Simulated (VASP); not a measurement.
# MgSi10N16 (a cell with a defect) in VASP: notebook

Aim: see how the results for MgSi10N16 (a cell with a defect) move with the level of theory and the settings. Levels: PBE, r2SCANh. Tasks: single point.

All numbers are computed with VASP 6.6.1; they aren't measurements. Logs are shortened: lines on timing, memory, paths and dates and some standing lists are left out, and cuts for length are marked.

## (1) The cell of the first run

The cell holds a defect, 27 atoms: a = 7.663 Å, b = 7.663 Å, c = 5.852 Å, α = 90.00°, β = 90.00°, γ = 120.00°.

## (2) Single point, PBE

Contents of INCAR:

```
  PREC = Accurate
  ENCUT = 520
  EDIFF = 1E-6
  ISMEAR = -1
  SIGMA = 0.01
  LREAL = False
  LASPH = True
  NELM = 120
  ALGO = Normal
  ISIF = 2
  LWAVE = False
  LCHARG = True
  GGA = PE
  LELF = True
  LVHAR = True
  NBANDS = 80
  NELECT = 126.0
  GGA_COMPAT = False
```

Contents of KPOINTS:

```
Automatic mesh
0
Gamma
  1 1 1
```

Contents of POSCAR:

```
MgSi10N16
1.0
    7.6633883300      0.0000000000      0.0000000000
   -3.8316941700      6.6366889800      0.0000000000
    0.0000000000      0.0000000000      5.8522780000
Si Mg N
10 1 16
Direct
    0.2066155376      0.8322681712      0.3823193293
    0.8208457924      0.5809871476      0.1254226132
    0.1856593061      0.4172270252      0.3770854700
    0.5710578276      0.7245215219      0.3750173864
    0.7750951673      0.1547303186      0.1254547375
    0.2066352183      0.8322999641      0.8685546039
    0.8061593482      0.5700658885      0.6254361122
    0.1856784075      0.4172258197      0.8738991893
    0.5710568446      0.7245370417      0.8758890128
    0.7631319891      0.1585493916      0.6254584967
    0.4121500531      0.2362325558      0.1255693937
    0.3200785993      0.6809814372      0.3754392734
    0.6989998068      0.3265200474      0.1253619531
    0.9507822987      0.6478614582      0.3783721484
    0.2450601903      0.9448372553      0.1254444850
    0.6967904162      0.7217537261      0.1254549083
    0.4090962713      0.4205916547      0.3641716952
    0.0456652821      0.3024883351      0.1254875452
    0.6971576197      0.0149869913      0.3756183490
    0.3200749416      0.6809843001      0.8754368812
    0.6697803335      0.3173300732      0.6253698133
    0.9507900290      0.6478784847      0.8724867479
    0.2520342467      0.9530643999      0.6254275685
    0.6874046123      0.7149765515      0.6254566171
    0.4091269734      0.4206097360      0.8869149757
    0.0405985616      0.3130235583      0.6254880578
    0.6971299153      0.0149863886      0.8753037706
```

Potentials or basis: VASP PAW PBE potentials, release 64 (Si, Mg, N).

Command:

```
$ cat potpaw_PBE.64/Si/POTCAR potpaw_PBE.64/Mg/POTCAR potpaw_PBE.64/N/POTCAR > POTCAR
$ mpirun -np 1 vasp_gam > vasp.out
```

OUTCAR:

```text
PREC = Accurate
   ENCUT = 520
   EDIFF = 1E-6
   ISMEAR = -1
   LREAL = False
   LASPH = True
   NELM = 120
   ISIF = 2
   GGA = PE
   NELECT = 126.0

 ion  position               nearest neighbor table
   1  0.207  0.832  0.382-  23 1.64  15 1.68  14 1.75  12 1.76   6 2.85   2 3.00   6 3.01   7 3.05
                            11 3.07   3 3.10
   2  0.821  0.581  0.125-  13 1.69  22 1.71  14 1.71  16 1.76  11 2.92   7 2.93   7 2.93   1 3.00
                             6 3.00   9 3.02   4 3.02   5 3.11
   3  0.186  0.417  0.377-  17 1.70  12 1.75  26 1.76  18 1.77   4 2.70   8 2.91   8 2.94  11 3.08
                             1 3.10   5 3.13
   4  0.571  0.725  0.375-  24 1.74  16 1.76  12 1.78  19 1.93  17 2.02   3 2.70   9 2.92   9 2.93
                             7 2.99   2 3.02
   5  0.775  0.155  0.125-  13 1.69  27 1.73  19 1.73  18 1.80  10 2.93  10 2.93   2 3.11   8 3.13
                             3 3.13  11 3.14
   6  0.207  0.832  0.869-  23 1.64  15 1.68  22 1.75  20 1.76   1 2.85   2 3.00   1 3.01   7 3.05
                            11 3.07   8 3.10
   7  0.806  0.570  0.625-  21 1.68  22 1.74  14 1.74  24 1.75   2 2.93   2 2.93   4 2.99   9 2.99
                            10 3.00   1 3.05   6 3.05
   8  0.186  0.417  0.874-  25 1.70  20 1.75  26 1.76  18 1.77   9 2.70   3 2.91   3 2.94  11 3.08
                             6 3.10   5 3.13
   9  0.571  0.725  0.876-  24 1.74  16 1.76  20 1.78  27 1.93  25 2.02   8 2.70   4 2.92   4 2.93
                             7 2.99   2 3.02
  10  0.763  0.159  0.625-  21 1.69  19 1.75  27 1.75  26 1.85   5 2.93   5 2.93   7 3.00
  11  0.412  0.236  0.126-  15 1.94  13 1.95  17 1.99  25 2.00   2 2.92   1 3.07   6 3.07   3 3.08
                             8 3.08   5 3.14
  12  0.320  0.681  0.375-   3 1.75   1 1.76   4 1.78
  13  0.699  0.327  0.125-   5 1.69   2 1.69  11 1.95
  14  0.951  0.648  0.378-   2 1.71   7 1.74   1 1.75
  15  0.245  0.945  0.125-   6 1.68   1 1.68  11 1.94
  16  0.697  0.722  0.125-   4 1.76   9 1.76   2 1.76
  17  0.409  0.421  0.364-   3 1.70  11 1.99   4 2.02
  18  0.046  0.302  0.125-   3 1.77   8 1.77   5 1.80
  19  0.697  0.015  0.376-   5 1.73  10 1.75   4 1.93
  20  0.320  0.681  0.875-   8 1.75   6 1.76   9 1.78
  21  0.670  0.317  0.625-   7 1.68  10 1.69
  22  0.951  0.648  0.872-   2 1.71   7 1.74   6 1.75
  23  0.252  0.953  0.625-   6 1.64   1 1.64
  24  0.687  0.715  0.625-   4 1.74   9 1.74   7 1.75
  25  0.409  0.421  0.887-   8 1.70  11 2.00   9 2.02
  26  0.041  0.313  0.625-   3 1.76   8 1.76  10 1.85
  27  0.697  0.015  0.875-   5 1.73  10 1.75   9 1.93

  LATTYP: Found a hexagonal cell.
 ALAT       =     7.6633883300
 C/A-ratio  =     0.7636671597

  Lattice vectors:

 A1 = (   7.6633883300,   0.0000000000,   0.0000000000)
 A2 = (  -3.8316941700,   6.6366889800,   0.0000000000)
 A3 = (   0.0000000000,   0.0000000000,   5.8522780000)

Analysis of symmetry for initial positions (statically):
=====================================================================
 Subroutine PRICEL returns:
 Original cell was already a primitive cell.

 Routine SETGRP: Setting up the symmetry group for a
 hexagonal supercell.

 Subroutine GETGRP returns: Found  1 space group operations
 (whereof  1 operations were pure point group operations)
 out of a pool of 24 trial point group operations.

The static configuration has the point symmetry C_1 .

Analysis of symmetry for dynamics (positions and initial velocities):
=====================================================================
 Subroutine PRICEL returns:
 Original cell was already a primitive cell.

 Routine SETGRP: Setting up the symmetry group for a
 hexagonal supercell.

 Subroutine GETGRP returns: Found  1 space group operations
 (whereof  1 operations were pure point group operations)
 out of a pool of 24 trial point group operations.

The dynamic configuration has the point symmetry C_1 .

 Subroutine INISYM returns: Found  1 space group operations
 (whereof  1 operations are pure point group operations),
 and found     1 'primitive' translations

----------------------------------------------------------------------------------------

                                     Primitive cell

  volume of cell :     297.6441

  direct lattice vectors                    reciprocal lattice vectors
     7.663388330  0.000000000  0.000000000     0.130490582  0.075338772  0.000000000
    -3.831694170  6.636688980  0.000000000     0.000000000  0.150677545  0.000000000
     0.000000000  0.000000000  5.852278000     0.000000000  0.000000000  0.170873632

  length of vectors
     7.663388330  7.663388339  5.852278000     0.150677545  0.150677545  0.170873632

  position of ions in fractional coordinates (direct lattice)
     0.206615538  0.832268171  0.382319329
     0.820845792  0.580987148  0.125422613
     0.185659306  0.417227025  0.377085470
     0.571057828  0.724521522  0.375017386
     0.775095167  0.154730319  0.125454738
     0.206635218  0.832299964  0.868554604
[... 19 lines left out ...]
     0.040598562  0.313023558  0.625488058
     0.697129915  0.014986389  0.875303771

  ion indices of the primitive-cell ions
   primitive index   ion index
                 1           1
                 2           2
                 3           3
                 4           4
                 5           5
                 6           6
[... 19 lines left out ...]
                26          26
                27          27

----------------------------------------------------------------------------------------

 KPOINTS: Automatic mesh

Automatic generation of k-mesh.
 Grid dimensions read from file:
 generate k-points for:    1    1    1

 Generating k-lattice:

  Cartesian coordinates                     Fractional coordinates (reciprocal lattice)
     0.130490582  0.075338772  0.000000000     1.000000000  0.000000000  0.000000000
     0.000000000  0.150677545  0.000000000     0.000000000  1.000000000  0.000000000
     0.000000000  0.000000000  0.170873632     0.000000000  0.000000000  1.000000000

  Length of vectors
     0.150677545  0.150677545  0.170873632

  Shift w.r.t. Gamma in fractional coordinates (k-lattice)
     0.000000000  0.000000000  0.000000000

 Subroutine IBZKPT returns following result:
 ===========================================

 Found      1 irreducible k-points:

 Following reciprocal coordinates:
            Coordinates               Weight
  0.000000  0.000000  0.000000      1.000000
   k-points           NKPTS =      1   k-points in BZ     NKDIM =      1   number of bands    NBANDS=     80
   number of dos      NEDOS =    301   number of ions     NIONS =     27
   total plane-waves  NPLWV = 172800
   dimension x,y,z NGX =    60 NGY =   60 NGZ =   48
   dimension x,y,z NGXF=   120 NGYF=  120 NGZF=   96
   ions per type =              10   1  16
   NGX,Y,Z   is equivalent  to a cutoff of  13.02, 13.02, 13.64 a.u.
   NGXF,Y,Z  is equivalent  to a cutoff of  26.03, 26.03, 27.27 a.u.
 SYSTEM =  unknown system
   PREC   = accura    normal or accurate (medium, high low for compatibility)
   ISTART =      0    job   : 0-new  1-cont  2-samecut
   ICHARG =      2    charge: 1-file 2-atom 10-const
   ISPIN  =      1    spin polarized calculation?
   LNONCOLLINEAR =      F non collinear calculations
   LSORBIT =      F    spin-orbit coupling
   LASPH  =      T    aspherical Exc in radial PAW
   ENCUT  =  520.0 eV  38.22 Ry    6.18 a.u.  14.25 14.25 10.88*2*pi/ulx,y,z
   NELM   =    120;   NELMIN=  2; NELMDL= -5     # of ELM steps
   EDIFF  = 0.1E-05   stopping-criterion for ELM
   LREAL  =      F    real-space projection
   EDIFFG = 0.1E-04   stopping-criterion for IOM
   NSW    =      0    number of steps for IOM
   IBRION =     -1    ionic relax: 0-MD 1-quasi-New 2-CG
   NFREE  =      0    steps in history (QN), initial steepest desc. (CG)
   ISIF   =      2    stress and relaxation
   ISYM   =      2    0-nonsym 1-usesym 2-fastsym
   POTIM  = 0.5000    time-step for ionic-motion
   TEBEG  =    0.0;   TEEND  =   0.0 temperature during run
   PSTRESS=    0.0 pullay stress
   NELECT =     126.0000    total number of electrons
   NUPDOWN=      -1.0000    fix difference up-down
   EMIN   =  10.00;   EMAX   =-10.00  energy-range for DOS
   EFERMI =   0.00;   METHOD = LEGACY
   ISMEAR =    -1;   SIGMA  =   0.01  broadening in eV -4-tet -1-fermi 0-gaus
   EFERMI_NEDOS =   21; number of points for ismear=-14 and -15
   IALGO  =     38    algorithm
   IMIX   =      4    mixing-type and parameters
     AMIX     =   0.40;   BMIX     =  1.00
     AMIX_MAG =   1.60;   BMIX_MAG =  1.00
  volume/ion in A,a.u.               =      11.02        74.39
  Fermi-wavevector in a.u.,A,eV,Ry     =   1.229228  2.322905 20.558438  1.511003
  Thomas-Fermi vector in A             =   2.364124
   LORBIT       =      0    0 simple, 1 ext, 2 COOP (PROOUT), +10 PAW based schemes
   GGA     = PE    functional components
[... 5 lines left out ...]
 non-spin polarized calculation
  energy-cutoff  :      520.00
  volume of cell :      297.64
 maximum number of plane-waves:      3980
 NGX is ok and might be reduce to    60
   NGX = 29   NGY = 29   NGZ = 21

 number of electron     125.9999994 magnetization

 Free energy of the ion-electron system (eV)
  ---------------------------------------------------
  ext. energy  EPLUGINS =         0.00000000
  ---------------------------------------------------
  free energy    TOTEN  =      -177.43777842 eV

  energy without entropy =     -177.43777839  energy(sigma->0) =     -177.43777840

 E-fermi :   6.0432     XC(G=0): -10.6124

 val. band max:        5.8729798143   @ k =   0.0000   0.0000   0.0000
 cond. band min:       6.2133417824   @ k =   0.0000   0.0000   0.0000
 fundamental gap:      0.3403619681
 Fermi energy:         6.0431636801

 k-point     1 :       0.0000    0.0000    0.0000
  band No.  band energies     occupation
      1     -12.4554      2.00000
      2     -11.2032      2.00000
      3     -10.6922      2.00000
      4     -10.5706      2.00000
      5     -10.3844      2.00000
      6      -9.8866      2.00000
[... 67 lines left out ...]
     74      11.6134      0.00000
     75      12.0248      0.00000
 [bands above 75 left out]

------------------------ aborting loop because EDIFF is reached ----------------------------------------

  FORCE on cell =-STRESS in cart. coord.  units (eV):
  Direction    XX          YY          ZZ          XY          YZ          ZX
  --------------------------------------------------------------------------------------
  -------------------------------------------------------------------------------------
  Total       49.3912030     42.7686368     55.9212849     -1.7918228      0.0022547      0.0002522
  in kB      265.8660846    230.2177173    301.0166214     -9.6451366      0.0121367      0.0013574
  external PRESSURE =     265.7001411 kB  Pullay stress =       0.0000000 kB

 VOLUME and BASIS-vectors are now :
 -----------------------------------------------------------------------------
  energy-cutoff  :      520.00
  volume of cell :      297.64
      direct lattice vectors                 reciprocal lattice vectors
     7.663388330  0.000000000  0.000000000     0.130490582  0.075338772  0.000000000
    -3.831694170  6.636688980  0.000000000     0.000000000  0.150677545  0.000000000
     0.000000000  0.000000000  5.852278000     0.000000000  0.000000000  0.170873632

 POSITION                                       TOTAL-FORCE (eV/Angst)
 -----------------------------------------------------------------------------------
     -1.60562      5.52351      2.23744        -0.001594     -0.012502     -0.006454
      4.06429      3.85583      0.73401        -0.006959      0.011842      0.000404
     -0.17591      2.76901      2.20681        -0.019820     -0.012196     -0.005165
      1.60009      4.80842      2.19471         0.009989      0.012888      0.000759
      5.34698      1.02690      0.73420        -0.003912     -0.008714      0.000863
     -1.60559      5.52372      5.08302        -0.002452     -0.014788      0.005870
[... 19 lines left out ...]
     -0.88829      2.07744      3.66053        -0.001844      0.004939      0.001201
      5.28495      0.09946      5.12252         0.006194      0.010680      0.003097
 -----------------------------------------------------------------------------------
    total drift:                               -0.000334     -0.001088      0.000351

  FREE ENERGIE OF THE ION-ELECTRON SYSTEM (eV)
  ---------------------------------------------------
  free  energy   TOTEN  =      -177.4377784169 eV

  energy  without entropy=     -177.4377783876  energy(sigma->0) =     -177.43777840
```

Wall time 57 s (1 thread of Intel Xeon 6975P-C (Granite Rapids), shared host); peak memory 0.38 GiB.

Results:

```yaml
Free_energy: -177.4378 eV
Largest_force: 0.032 eV/Å
```

Forces on the atoms (eV/Å):
```
Si  -0.002 -0.013 -0.006
Si  -0.007  0.012  0.000
Si  -0.020 -0.012 -0.005
Si   0.010  0.013  0.001
Si  -0.004 -0.009  0.001
Si  -0.002 -0.015  0.006
Si  -0.006  0.032  0.000
Si  -0.021 -0.012  0.004
Si   0.011  0.012  0.001
Si   0.004 -0.025  0.000
Mg  -0.006  0.012  0.000
N   -0.020  0.014 -0.001
N    0.028  0.002  0.003
N    0.006  0.011  0.002
N    0.006 -0.022  0.000
N    0.002 -0.022  0.000
N    0.015 -0.008  0.000
N   -0.008  0.008  0.000
N    0.005  0.012 -0.006
N   -0.020  0.014  0.002
N    0.000  0.001  0.003
N    0.007  0.012 -0.002
N    0.002 -0.006  0.000
N    0.003 -0.018  0.000
N    0.013 -0.009 -0.006
N   -0.002  0.005  0.001
N    0.006  0.011  0.003
```

Caveat: the k points lie up to 1.07 Å⁻¹ apart; the cell carries a net charge on a neutralising background, which shifts energy and pressure; the cell is charged against a uniform background, so pressure and absolute levels hang on convention.

(Part 1 of 2 ends here.)
